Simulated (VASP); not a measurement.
# ZnS (Cm) in VASP: notebook

Runs on ZnS. Level: LDA. Tasks: single point.

Program: VASP 6.6.1. These are calculated values, not measurements. Logs are shortened: lines on timing, memory, paths and dates and some standing lists are left out, and cuts for length are marked.

### 1 The cell of the first run

The structure is monoclinic, space group Cm (No. 8). The conventional cell has a = 6.625 Å, b = 3.825 Å, c = 3.825 Å, α = 90.00°, β = 125.26°, γ = 90.00°. Within 3.0 Å of Zn (site symmetry m) lie 4 S at 2.30 to 2.38 Å. S (site symmetry m) has 4 Zn at 2.30 to 2.38 Å within 3.0 Å.

### 2 Single point, LDA

Contents of INCAR:

```
SYSTEM = ZnS
ALGO = Normal ; EDIFF = 1E-6
ENCUT = 520 ; GGA = CA
ISIF = 2 ; ISMEAR = 0
LASPH = .TRUE. ; LCHARG = .FALSE.
LREAL = .FALSE. ; LWAVE = .FALSE.
NBANDS = 16 ; NELM = 60
PREC = Accurate ; SIGMA = 0.05
```

Contents of KPOINTS:

```
k-points
0
G
  10 10 10
  0 0 0
```

Contents of POSCAR:

```
ZnS
1.0
    0.0000000000      2.7046500000      2.7046500000
    2.7046500000      0.0000000000      2.7046500000
    2.7046500000      2.7046500000      0.0000000000
Zn S
1 1
Direct
    0.0000000000      0.0000000000      0.0000000000
    0.7630720570      0.7500000000      0.7500000000
```

Potentials or basis: VASP PAW LDA potentials, release 64 (Zn, S).

Command:

```
$ cat potpaw_LDA.64/Zn/POTCAR potpaw_LDA.64/S/POTCAR > POTCAR
$ mpirun -np 1 vasp_std > vasp.out
```

OUTCAR:

```text
SYSTEM = ZnS
   EDIFF = 1E-6
   ENCUT = 520
   GGA = CA
   ISIF = 2
   ISMEAR = 0
   LASPH = .TRUE.
   LREAL = .FALSE.
   NELM = 60
   PREC = Accurate

 ion  position               nearest neighbor table
   1  0.000  0.000  0.000-   2 2.30   2 2.34   2 2.34   2 2.38
   2  0.763  0.750  0.750-   1 2.30   1 2.34   1 2.34   1 2.38

  LATTYP: Found a face centered cubic cell.
 ALAT       =     5.4093000000

  Lattice vectors:

 A1 = (   0.0000000000,   2.7046500000,   2.7046500000)
 A2 = (   2.7046500000,   0.0000000000,   2.7046500000)
 A3 = (   2.7046500000,   2.7046500000,   0.0000000000)

Analysis of symmetry for initial positions (statically):
=====================================================================
 Subroutine PRICEL returns:
 Original cell was already a primitive cell.

 Routine SETGRP: Setting up the symmetry group for a
 face centered cubic supercell.

 Subroutine GETGRP returns: Found  2 space group operations
 (whereof  2 operations were pure point group operations)
 out of a pool of 48 trial point group operations.

The static configuration has the point symmetry C_1h.

Analysis of symmetry for dynamics (positions and initial velocities):
=====================================================================
 Subroutine PRICEL returns:
 Original cell was already a primitive cell.

 Routine SETGRP: Setting up the symmetry group for a
 face centered cubic supercell.

 Subroutine GETGRP returns: Found  2 space group operations
 (whereof  2 operations were pure point group operations)
 out of a pool of 48 trial point group operations.

The dynamic configuration has the point symmetry C_1h.

 Subroutine INISYM returns: Found  2 space group operations
 (whereof  2 operations are pure point group operations),
 and found     1 'primitive' translations

----------------------------------------------------------------------------------------

                                     Primitive cell

  volume of cell :      39.5697

  direct lattice vectors                    reciprocal lattice vectors
     0.000000000  2.704650000  2.704650000    -0.184866803  0.184866803  0.184866803
     2.704650000  0.000000000  2.704650000     0.184866803 -0.184866803  0.184866803
     2.704650000  2.704650000  0.000000000     0.184866803  0.184866803 -0.184866803

  length of vectors
     3.824952711  3.824952711  3.824952711     0.320198696  0.320198696  0.320198696

  position of ions in fractional coordinates (direct lattice)
     0.000000000  0.000000000  0.000000000
     0.763072057  0.750000000  0.750000000

  ion indices of the primitive-cell ions
   primitive index   ion index
                 1           1
                 2           2

----------------------------------------------------------------------------------------

 KPOINTS: k-points

Automatic generation of k-mesh.
 Grid dimensions read from file:
 generate k-points for:   10   10   10

 Generating k-lattice:

  Cartesian coordinates                     Fractional coordinates (reciprocal lattice)
    -0.018486680  0.018486680  0.018486680     0.100000000  0.000000000  0.000000000
     0.018486680 -0.018486680  0.018486680     0.000000000  0.100000000  0.000000000
     0.018486680  0.018486680 -0.018486680     0.000000000  0.000000000  0.100000000

  Length of vectors
     0.032019870  0.032019870  0.032019870

  Shift w.r.t. Gamma in fractional coordinates (k-lattice)
     0.000000000  0.000000000  0.000000000

 Subroutine IBZKPT returns following result:
 ===========================================

 Found    282 irreducible k-points:

 Following reciprocal coordinates:
            Coordinates               Weight
  0.000000  0.000000  0.000000      1.000000
  0.100000  0.000000  0.000000      2.000000
  0.000000  0.100000  0.000000      4.000000
  0.100000  0.100000  0.100000      2.000000
  0.200000  0.000000  0.000000      2.000000
  0.000000  0.200000  0.000000      4.000000
[... 16 lines left out ...]
  0.200000  0.100000  0.200000      4.000000
  0.100000 -0.100000 -0.100000      2.000000
 [... further k-points ...]
   k-points           NKPTS =    282   k-points in BZ     NKDIM =    282   number of bands    NBANDS=     16
   number of dos      NEDOS =    301   number of ions     NIONS =      2
   total plane-waves  NPLWV =  21952
   dimension x,y,z NGX =    28 NGY =   28 NGZ =   28
   dimension x,y,z NGXF=    56 NGYF=   56 NGZF=   56
   ions per type =               1   1
   NGX,Y,Z   is equivalent  to a cutoff of  12.17, 12.17, 12.17 a.u.
   NGXF,Y,Z  is equivalent  to a cutoff of  24.34, 24.34, 24.34 a.u.
 SYSTEM =  ZnS
   PREC   = accura    normal or accurate (medium, high low for compatibility)
   ISTART =      0    job   : 0-new  1-cont  2-samecut
   ICHARG =      2    charge: 1-file 2-atom 10-const
   ISPIN  =      1    spin polarized calculation?
   LNONCOLLINEAR =      F non collinear calculations
   LSORBIT =      F    spin-orbit coupling
   LASPH  =      T    aspherical Exc in radial PAW
   ENCUT  =  520.0 eV  38.22 Ry    6.18 a.u.   7.11  7.11  7.11*2*pi/ulx,y,z
   NELM   =     60;   NELMIN=  2; NELMDL= -5     # of ELM steps
   EDIFF  = 0.1E-05   stopping-criterion for ELM
   LREAL  =      F    real-space projection
   EDIFFG = 0.1E-04   stopping-criterion for IOM
   NSW    =      0    number of steps for IOM
   IBRION =     -1    ionic relax: 0-MD 1-quasi-New 2-CG
   NFREE  =      0    steps in history (QN), initial steepest desc. (CG)
   ISIF   =      2    stress and relaxation
   ISYM   =      2    0-nonsym 1-usesym 2-fastsym
   POTIM  = 0.5000    time-step for ionic-motion
   TEBEG  =    0.0;   TEEND  =   0.0 temperature during run
   PSTRESS=    0.0 pullay stress
   NELECT =      18.0000    total number of electrons
   NUPDOWN=      -1.0000    fix difference up-down
   EMIN   =  10.00;   EMAX   =-10.00  energy-range for DOS
   EFERMI =   0.00;   METHOD = LEGACY
   ISMEAR =     0;   SIGMA  =   0.05  broadening in eV -4-tet -1-fermi 0-gaus
   EFERMI_NEDOS =   21; number of points for ismear=-14 and -15
   IALGO  =     38    algorithm
   IMIX   =      4    mixing-type and parameters
     AMIX     =   0.40;   BMIX     =  1.00
     AMIX_MAG =   1.60;   BMIX_MAG =  1.00
  volume/ion in A,a.u.               =      19.78       133.51
  Fermi-wavevector in a.u.,A,eV,Ry     =   1.259055  2.379268 21.568210  1.585219
  Thomas-Fermi vector in A             =   2.392634
   LORBIT       =      0    0 simple, 1 ext, 2 COOP (PROOUT), +10 PAW based schemes
   GGA     = CA    functional components
   LHFCALC =     F    Hartree Fock is set to
   AEXX    =    0.0000 exact exchange contribution
   IVDW    =     0    specifies the selected vdW correction
   LEPSILON=     F    determine dielectric tensor
   LRPA    =     F    only Hartree local field effects (RPA)
 non-spin polarized calculation
 Gauss-broadening in eV      SIGMA  =   0.05
  energy-cutoff  :      520.00
  volume of cell :       39.57
 maximum number of plane-waves:      1090
   NGX = 15   NGY = 15   NGZ = 15

 number of electron      17.9999999 magnetization

 Free energy of the ion-electron system (eV)
  ---------------------------------------------------
  ext. energy  EPLUGINS =         0.00000000
  ---------------------------------------------------
  free energy    TOTEN  =        -8.16711310 eV

  energy without entropy =       -8.16711310  energy(sigma->0) =       -8.16711310

 E-fermi :   2.1374     XC(G=0): -10.0256

 val. band max:        1.9407109107   @ k =   0.0000   0.0000   0.0000
 cond. band min:       3.7748866309   @ k =   0.0000   0.0000   0.0000
 fundamental gap:      1.8341757202
 Fermi energy:         2.1374057524

 k-point     1 :       0.0000    0.0000    0.0000
  band No.  band energies     occupation
      1     -11.1933      2.00000
      2      -4.6282      2.00000
      3      -4.5923      2.00000
      4      -4.5561      2.00000
      5      -4.1142      2.00000
      6      -4.1137      2.00000
[... 8 lines left out ...]
     15      13.6441      0.00000
     16      13.6456      0.00000

 k-point     2 :       0.1000    0.0000    0.0000
  band No.  band energies     occupation
      1     -11.1175      2.00000
      2      -4.6158      2.00000
      3      -4.5810      2.00000
      4      -4.5544      2.00000
      5      -4.1151      2.00000
      6      -4.1143      2.00000
[... 8 lines left out ...]
     15      13.1813      0.00000
     16      14.0084      0.00000

 k-point     3 :       0.0000    0.1000    0.0000
  band No.  band energies     occupation
      1     -11.1164      2.00000
      2      -4.6173      2.00000
      3      -4.5867      2.00000
      4      -4.5453      2.00000
      5      -4.1156      2.00000
      6      -4.1149      2.00000
[... 8 lines left out ...]
     15      13.1654      0.00000
     16      13.9956      0.00000

 k-point     4 :       0.1000    0.1000    0.1000
  band No.  band energies     occupation
      1     -11.1153      2.00000
      2      -4.6285      2.00000
      3      -4.5764      2.00000
      4      -4.5422      2.00000
      5      -4.1159      2.00000
      6      -4.1157      2.00000
[... 8 lines left out ...]
     15      13.1485      0.00000
     16      13.9817      0.00000
[... 324 lines left out ...]
 k-point    22 :       0.1000    0.1000   -0.1000
  band No.  band energies     occupation
      1     -10.9244      2.00000
      2      -4.6062      2.00000
      3      -4.5611      2.00000
      4      -4.5086      2.00000
      5      -4.1325      2.00000
      6      -4.0997      2.00000
[... 8 lines left out ...]
     15      13.6357      0.00000
     16      15.0801      0.00000

 k-point    23 :       0.2000    0.1000    0.2000
  band No.  band energies     occupation
      1     -10.9213      2.00000
      2      -4.6217      2.00000
      3      -4.5453      2.00000
      4      -4.5022      2.00000
      5      -4.1341      2.00000
      6      -4.1018      2.00000
[... 8 lines left out ...]
     15      13.5922      0.00000
     16      15.0618      0.00000

 k-point    24 :       0.1000   -0.1000   -0.1000
  band No.  band energies     occupation
      1     -10.9264      2.00000
      2      -4.6104      2.00000
      3      -4.5403      2.00000
      4      -4.5291      2.00000
      5      -4.1316      2.00000
      6      -4.0985      2.00000
[... 8 lines left out ...]
     15      13.6609      0.00000
     16      15.0763      0.00000

 [... further k-points ...]

------------------------ aborting loop because EDIFF is reached ----------------------------------------

  FORCE on cell =-STRESS in cart. coord.  units (eV):
  Direction    XX          YY          ZZ          XY          YZ          ZX
  --------------------------------------------------------------------------------------
  -------------------------------------------------------------------------------------
  Total       -1.0946318     -1.1034943     -1.1034943      0.1587983      0.0254379      0.1587983
  in kB      -44.3215986    -44.6804416    -44.6804416      6.4297354      1.0299791      6.4297361
  external PRESSURE =     -44.5608273 kB  Pullay stress =       0.0000000 kB

 VOLUME and BASIS-vectors are now :
 -----------------------------------------------------------------------------
  energy-cutoff  :      520.00
  volume of cell :       39.57
      direct lattice vectors                 reciprocal lattice vectors
     0.000000000  2.704650000  2.704650000    -0.184866803  0.184866803  0.184866803
     2.704650000  0.000000000  2.704650000     0.184866803 -0.184866803  0.184866803
     2.704650000  2.704650000  0.000000000     0.184866803  0.184866803 -0.184866803

 POSITION                                       TOTAL-FORCE (eV/Angst)
 -----------------------------------------------------------------------------------
      0.00000      0.00000      0.00000         0.026993      0.191836      0.191836
      4.05697      4.09233      4.09233        -0.026993     -0.191836     -0.191836
 -----------------------------------------------------------------------------------
    total drift:                               -0.000001     -0.000070     -0.000070

  FREE ENERGIE OF THE ION-ELECTRON SYSTEM (eV)
  ---------------------------------------------------
  free  energy   TOTEN  =        -8.1671131044 eV

  energy  without entropy=       -8.1671131044  energy(sigma->0) =       -8.16711310
```

Wall time 52 s (1 thread of Intel Xeon 6975P-C (Granite Rapids), shared host); peak memory 0.27 GiB.

What came out:

| Property | Result |
| --- | --- |
| Free energy | -8.1671 eV |
| Pressure | -4.5 GPa |
| Largest force | 0.273 eV/Å |
| Band gap on the k mesh | 1.83 eV |

Forces on the atoms (eV/Å):
```
Zn   0.027  0.192  0.192
S   -0.027 -0.192 -0.192
```

Levels at points of the mesh, in eV from the valence-band top:
| k point | band 5 | band 6 | band 7 | band 8 | band 9 | band 10 | band 11 | band 12 | band 13 | band 14 |
| --- | --- | --- | --- | --- | --- | --- | --- | --- | --- | --- |
| (0.00, 0.00, 0.00) | -6.05 | -6.05 | -0.10 | -0.04 | 0.00 | 1.83 | 6.19 | 6.21 | 6.25 | 11.45 |
| (0.50, 0.00, 0.00) | -6.02 | -5.84 | -5.30 | -0.95 | -0.85 | 3.00 | 6.61 | 6.78 | 8.53 | 11.81 |
| (0.00, 0.50, 0.00) | -6.02 | -5.85 | -5.40 | -1.00 | -0.83 | 3.06 | 6.60 | 6.90 | 8.57 | 11.79 |
| (0.50, 0.50, 0.50) | -6.03 | -5.86 | -5.50 | -0.98 | -0.88 | 3.13 | 6.72 | 6.89 | 8.61 | 11.77 |
| (0.50, 0.50, 0.00) | -5.98 | -5.83 | -4.69 | -2.29 | -2.26 | 3.14 | 3.87 | 10.65 | 11.66 | 11.77 |
| (0.00, 0.50, 0.50) | -5.98 | -5.83 | -4.70 | -2.28 | -2.27 | 3.15 | 3.86 | 10.65 | 11.71 | 11.73 |

Caveat: the cell differs from its parent crystal (all S atoms moved -0.050 Å, as atom 2 towards its neighbour atom 2 (S) at 3.825 Å); the cell stands under tension.

(Part 1 of 2 ends here.)
